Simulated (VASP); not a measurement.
# NaS5 (P6/mmm) in VASP: relaxation of cell and atoms with PBE

Aim: the relaxation of cell and atoms of NaS5 with PBE.

Program: VASP 6.6.1. These are calculated values, not measurements. Logs are shortened: lines on timing, memory, paths and dates and some standing lists are left out, and cuts for length are marked.

## 1. The cell of the first run

It takes space group P6/mmm (No. 191, hexagonal). The conventional cell has a = 5.994 Å, b = 5.994 Å, c = 3.823 Å, α = 90.00°, β = 90.00°, γ = 120.00°. Within 4.5 Å of Na (site symmetry 6/mmm) lie 18 S at 3.46 to 3.55 Å and 2 Na at 3.82 Å. S (site symmetry -6m2) has 9 S at 2.58 to 3.46 Å and 3 Na at 3.46 Å within 3.5 Å. S (site symmetry mmm) has 8 S at 2.58 to 3.00 Å within 3.4 Å.

The cell was generated, and may not be a known phase.

## 2. Relaxation of cell and atoms, PBE

Input file INCAR:

```
PREC = Accurate
ENCUT = 600
EDIFF = 1E-6
ISMEAR = 0
SIGMA = 0.1
LREAL = False
LASPH = True
NELM = 100
ALGO = Normal
ISIF = 3
LWAVE = False
LCHARG = False
GGA = PE
IBRION = 2
NSW = 100
EDIFFG = -0.01
```

Input file KPOINTS:

```
Automatic mesh
0
Gamma
  6 6 10
```

Input file POSCAR:

```
NaS5
1.0
    5.9935803133      0.0000000000      0.0000000000
   -2.9967901566      5.1905928109      0.0000000000
    0.0000000000      0.0000000000      3.8233806275
Na S
1 5
Direct
    0.0000000000      0.0000000000      0.0000000000
    0.3333333333      0.6666666667      0.0000000000
    0.6666666667      0.3333333333      0.0000000000
    0.5000000000      0.0000000000      0.5000000000
    0.5000000000      0.5000000000      0.5000000000
    0.0000000000      0.5000000000      0.5000000000
```

Potentials or basis: VASP PAW PBE potentials, release 64 (Na_pv, S).

On the command line:

```sh
$ cat potpaw_PBE.64/Na_pv/POTCAR potpaw_PBE.64/S/POTCAR > POTCAR
$ mpirun -np 1 vasp_std > vasp.out
```

OUTCAR:

```text
PREC = Accurate
   ENCUT = 600
   EDIFF = 1E-6
   ISMEAR = 0
   LREAL = False
   LASPH = True
   NELM = 100
   ISIF = 3
   GGA = PE
   IBRION = 2
   NSW = 100
   EDIFFG = -0.01

 ion  position               nearest neighbor table
   1  0.000  0.000  0.000-
   2  0.333  0.667  0.000-   4 2.58   4 2.58   6 2.58   6 2.58   5 2.58   5 2.58
   3  0.667  0.333  0.000-   4 2.58   4 2.58   6 2.58   6 2.58   5 2.58   5 2.58
   4  0.500  0.000  0.500-   2 2.58   3 2.58   2 2.58   3 2.58
   5  0.500  0.500  0.500-   2 2.58   3 2.58   2 2.58   3 2.58
   6  0.000  0.500  0.500-   2 2.58   3 2.58   2 2.58   3 2.58

  LATTYP: Found a hexagonal cell.
 ALAT       =     5.9935803133
 C/A-ratio  =     0.6379126378

  Lattice vectors:

 A1 = (   5.9935803133,   0.0000000000,   0.0000000000)
 A2 = (  -2.9967901566,   5.1905928109,   0.0000000000)
 A3 = (   0.0000000000,   0.0000000000,   3.8233806275)

Analysis of symmetry for initial positions (statically):
=====================================================================
 Subroutine PRICEL returns:
 Original cell was already a primitive cell.

 Routine SETGRP: Setting up the symmetry group for a
 hexagonal supercell.

 Subroutine GETGRP returns: Found 24 space group operations
 (whereof 24 operations were pure point group operations)
 out of a pool of 24 trial point group operations.

The static configuration has the point symmetry D_6h.

Analysis of symmetry for dynamics (positions and initial velocities):
=====================================================================
 Subroutine PRICEL returns:
 Original cell was already a primitive cell.

 Routine SETGRP: Setting up the symmetry group for a
 hexagonal supercell.

 Subroutine GETGRP returns: Found 24 space group operations
 (whereof 24 operations were pure point group operations)
 out of a pool of 24 trial point group operations.

The dynamic configuration has the point symmetry D_6h.

 Subroutine INISYM returns: Found 24 space group operations
 (whereof 24 operations are pure point group operations),
 and found     1 'primitive' translations

----------------------------------------------------------------------------------------

                                     Primitive cell

  volume of cell :     118.9463

  direct lattice vectors                    reciprocal lattice vectors
     5.993580313  0.000000000  0.000000000     0.166845182  0.096328111  0.000000000
    -2.996790157  5.190592811  0.000000000     0.000000000  0.192656222  0.000000000
     0.000000000  0.000000000  3.823380628     0.000000000  0.000000000  0.261548639

[... 75 lines left out ...]
   total plane-waves  NPLWV =  73728
   dimension x,y,z NGX =    48 NGY =   48 NGZ =   32
   dimension x,y,z NGXF=    96 NGYF=   96 NGZF=   64
   ions per type =               1   5
   NGX,Y,Z   is equivalent  to a cutoff of  13.31, 13.31, 13.91 a.u.
   NGXF,Y,Z  is equivalent  to a cutoff of  26.63, 26.63, 27.83 a.u.
 SYSTEM =  unknown system
   PREC   = accura    normal or accurate (medium, high low for compatibility)
   ISTART =      0    job   : 0-new  1-cont  2-samecut
   ICHARG =      2    charge: 1-file 2-atom 10-const
   ISPIN  =      1    spin polarized calculation?
   LNONCOLLINEAR =      F non collinear calculations
   LSORBIT =      F    spin-orbit coupling
   LASPH  =      T    aspherical Exc in radial PAW
   ENCUT  =  600.0 eV  44.10 Ry    6.64 a.u.  11.97 11.97  7.64*2*pi/ulx,y,z
   NELM   =    100;   NELMIN=  2; NELMDL= -5     # of ELM steps
   EDIFF  = 0.1E-05   stopping-criterion for ELM
   LREAL  =      F    real-space projection
   EDIFFG = -.1E-01   stopping-criterion for IOM
   NSW    =    100    number of steps for IOM
   IBRION =      2    ionic relax: 0-MD 1-quasi-New 2-CG
   NFREE  =      1    steps in history (QN), initial steepest desc. (CG)
   ISIF   =      3    stress and relaxation
   ISYM   =      2    0-nonsym 1-usesym 2-fastsym
   POTIM  = 0.5000    time-step for ionic-motion
   TEBEG  =    0.0;   TEEND  =   0.0 temperature during run
   PSTRESS=    0.0 pullay stress
   NELECT =      37.0000    total number of electrons
   NUPDOWN=      -1.0000    fix difference up-down
   EMIN   =  10.00;   EMAX   =-10.00  energy-range for DOS
   EFERMI =   0.00;   METHOD = LEGACY
   ISMEAR =     0;   SIGMA  =   0.10  broadening in eV -4-tet -1-fermi 0-gaus
   EFERMI_NEDOS =   21; number of points for ismear=-14 and -15
   IALGO  =     38    algorithm
   IMIX   =      4    mixing-type and parameters
     AMIX     =   0.40;   BMIX     =  1.00
     AMIX_MAG =   1.60;   BMIX_MAG =  1.00
  volume/ion in A,a.u.               =      19.82       133.78
  Fermi-wavevector in a.u.,A,eV,Ry     =   1.109239  2.096158 16.740760  1.230411
  Thomas-Fermi vector in A             =   2.245776
   LORBIT       =      0    0 simple, 1 ext, 2 COOP (PROOUT), +10 PAW based schemes
   GGA     = PE    functional components
   LHFCALC =     F    Hartree Fock is set to
   AEXX    =    0.0000 exact exchange contribution
   IVDW    =     0    specifies the selected vdW correction
   LEPSILON=     F    determine dielectric tensor
   LRPA    =     F    only Hartree local field effects (RPA)
 conjugate gradient relaxation of ions
 non-spin polarized calculation
 Gauss-broadening in eV      SIGMA  =   0.10
  energy-cutoff  :      600.00
  volume of cell :      118.95
 maximum number of plane-waves:      3988
 NGX is ok and might be reduce to    48

--------------------------------------- Ionic step        1  -------------------------------------------

 number of electron      37.0000003 magnetization

 Free energy of the ion-electron system (eV)
  ---------------------------------------------------
  ext. energy  EPLUGINS =         0.00000000
  ---------------------------------------------------
  free energy    TOTEN  =       -19.44658362 eV

  energy without entropy =      -19.43234579  energy(sigma->0) =      -19.43946471

 E-fermi :   4.8192     XC(G=0):  -9.3950

 val. band max:        4.7981213221   @ k =   0.1667   0.0000   0.1000
 cond. band min:       4.8391004398   @ k =   0.3333   0.1667   0.1000
 fundamental gap:      0.0409791177
 Fermi energy:         4.8191765576

 k-point     1 :       0.0000    0.0000    0.0000
  band No.  band energies     occupation
      1     -20.0770      2.00000
      2     -20.0630      2.00000
      3     -20.0630      2.00000
      4     -11.4247      2.00000
      5      -8.6806      2.00000
      6      -7.6371      2.00000
[... 910 lines left out ...]
--------------------------------------- Ionic step        9  -------------------------------------------

 number of electron      36.9999992 magnetization

 Free energy of the ion-electron system (eV)
  ---------------------------------------------------
  ext. energy  EPLUGINS =         0.00000000
  ---------------------------------------------------
  free energy    TOTEN  =       -19.93481820 eV

  energy without entropy =      -19.92169333  energy(sigma->0) =      -19.92825576

 E-fermi :   4.6978     XC(G=0):  -9.1623

 val. band max:        4.6762828818   @ k =   0.3333   0.0000   0.5000
 cond. band min:       4.7031315840   @ k =   0.3333   0.3333   0.3000
 fundamental gap:      0.0268487021
 Fermi energy:         4.6977616520

 k-point     1 :       0.0000    0.0000    0.0000
  band No.  band energies     occupation
      1     -20.8024      2.00000
      2     -20.7621      2.00000
      3     -20.7621      2.00000
      4     -11.8585      2.00000
      5      -9.6310      2.00000
      6      -8.3576      2.00000
[... 624 lines left out ...]
  FREE ENERGIE OF THE ION-ELECTRON SYSTEM (eV)
  ---------------------------------------------------
  free  energy   TOTEN  =       -19.9348181985 eV

  energy  without entropy=      -19.9216933308  energy(sigma->0) =      -19.92825576

 reached required accuracy - stopping structural energy minimisation
```

CONTCAR:

```text
NaS5
   1.00000000000000
     6.5044688089890590    0.0000000000049862    0.0000000000000000
    -3.2522344044359497    5.6330352266551067    0.0000000000000000
     0.0000000000000000   -0.0000000000000000    3.3801502984481675
  Na              S
     1     5
Direct
     1.0000000000000000    1.0000000000000000    0.0000000000000000
     0.3333333332999970    0.6666666667000030    0.0000000000000000
     0.6666666667000030    0.3333333332999970    1.0000000000000000
     0.5000000000000000    1.0000000000000000    0.5000000000000000
     0.5000000000000000    0.5000000000000000    0.5000000000000000
     1.0000000000000000    0.5000000000000000    0.5000000000000000

  0.00000000E+00  0.00000000E+00  0.00000000E+00
  0.00000000E+00  0.00000000E+00  0.00000000E+00
  0.00000000E+00  0.00000000E+00  0.00000000E+00
  0.00000000E+00  0.00000000E+00  0.00000000E+00
  0.00000000E+00  0.00000000E+00  0.00000000E+00
  0.00000000E+00  0.00000000E+00  0.00000000E+00
```

It took 7.1 min on 1 thread of Intel Xeon Platinum 8488C (Sapphire Rapids), shared host; peak memory 0.32 GiB.

What came out:

* Free energy: -19.9348 eV
* Relaxed volume: 20.64 Å³/atom
* Relaxed cell: a = 6.504 Å, b = 6.504 Å, c = 3.380 Å, α = 90.00°, β = 90.00°, γ = 120.00°
* Space group after relaxing (to 0.1 Å): P6/mmm (No. 191)
* Energy gained by relaxing: 81.4 meV/atom
* Ionic steps: 9
* Pressure after relaxing: 0.0 GPa
* Band gap on the k mesh: zero (an odd number of electrons rules out a gap without spin polarisation)

Step by step:
```
step  energy change (eV)  largest force (eV/Å)  pressure (GPa)  volume (Å³)
   1              0.0000                0.0000            0.47       118.95
   2             -0.1408                0.0000            0.70       119.86
   3             -0.4294                0.0000            0.78       121.34
   4              0.1700                0.0000            3.43       121.52
   5             -0.4810                0.0000            0.86       121.69
   6             -0.4823                0.0000            0.92       121.76
   7             -0.4853                0.0000           -0.59       125.38
   8             -0.4881                0.0000            0.01       123.86
   9             -0.4882                0.0000            0.01       123.85
```

Final structure:
```
Na S
1.0
     6.50447    0.00000    0.00000
    -3.25223    5.63304    0.00000
     0.00000    0.00000    3.38015
Na S
1 5
Direct
  0.00000 0.00000 0.00000
  0.33333 0.66667 0.00000
  0.66667 0.33333 0.00000
  0.50000 0.00000 0.50000
  0.50000 0.50000 0.50000
  0.00000 0.50000 0.50000
```

Caveat: an odd number of electrons without spin polarisation forces a metal; a magnetic or distorted state may lie lower.

The gap in the log of VASP goes by the Fermi energy; the results here count the filled bands.